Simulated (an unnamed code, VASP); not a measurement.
**One calculation of KF, two programs**

The input INCAR:

```
SYSTEM = KF
  ALGO = Normal
  EDIFF = 1E-6
  ENCUT = 600
  GGA = PS
  GGA_COMPAT = .FALSE.
  ISIF = 2
  ISMEAR = 0
  LASPH = .TRUE.
  LCHARG = .TRUE.
  LELF = .TRUE.
  LREAL = .FALSE.
  LVHAR = .TRUE.
  LWAVE = .FALSE.
  NBANDS = 15
  NELM = 120
  PREC = Accurate
  SIGMA = 0.1
```

KPOINTS

```
k-points
0
G
  6 6 6
  0 0 0
```

Contents of POSCAR:

```
KF
1.0
    3.2589550000      0.0000000000      0.0000000000
    0.0000000000      3.2589550000      0.0000000000
    0.0000000000      0.0000000000      3.2589550000
K F
1 1
Direct
    0.0000000000      0.0000000000      0.0000000000
    0.5000000000      0.5000000000      0.5000000000
```

Input for the unnamed code:

```yaml
crystal:
  lattice:
    - [3.258955, 0.0, 0.0]
    - [0.0, 3.258955, 0.0]
    - [0.0, 0.0, 3.258955]
  atoms:
    - { symbol: K, position: [0.0, 0.0, 0.0] }
    - { symbol: F, position: [0.5, 0.5, 0.5] }
basis:
  ecutwfc: 420
kpoints:
  mp_grid: { grid: [6, 6, 6] }
hamiltonian:
  xc: pbesol
scf:
  occupations: { method: gaussian, width: 0.1 }
output:
  forces: true
  stress: true
  eigenvalues: true
```

Alike in both runs: task single point; functional PBEsol; k mesh 6 × 6 × 6; occupations gaussian, width 0.1 eV; no spin polarisation.

|  | VASP | unnamed code |
| --- | --- | --- |
| version | VASP 6.6.1 | unnamed code |
| potentials or method | VASP PAW PBE potentials, release 64 (K_sv, F) | scalar-relativistic, plane waves, PAW |
| plane-wave cutoff (eV) | 600 | 420 |
| valence electrons in the cell | 16 | 16 |

The unnamed code gave:

| Quantity | Value |
| --- | --- |
| gap on the k mesh at the Fermi level (eV) | 6.11 |
| least direct gap on the mesh (eV) | 6.16 |
| pressure (GPa) | -2.5 |

Q: Estimate VASP's values.

A: gap on the k mesh at the Fermi level (eV): 6.10; least direct gap on the mesh (eV): 6.15; pressure (GPa): -2.5.

VASP's potentials were made for PBE, not for PBEsol. The functional is the same, so the differences come from potentials, cutoffs and numerics.
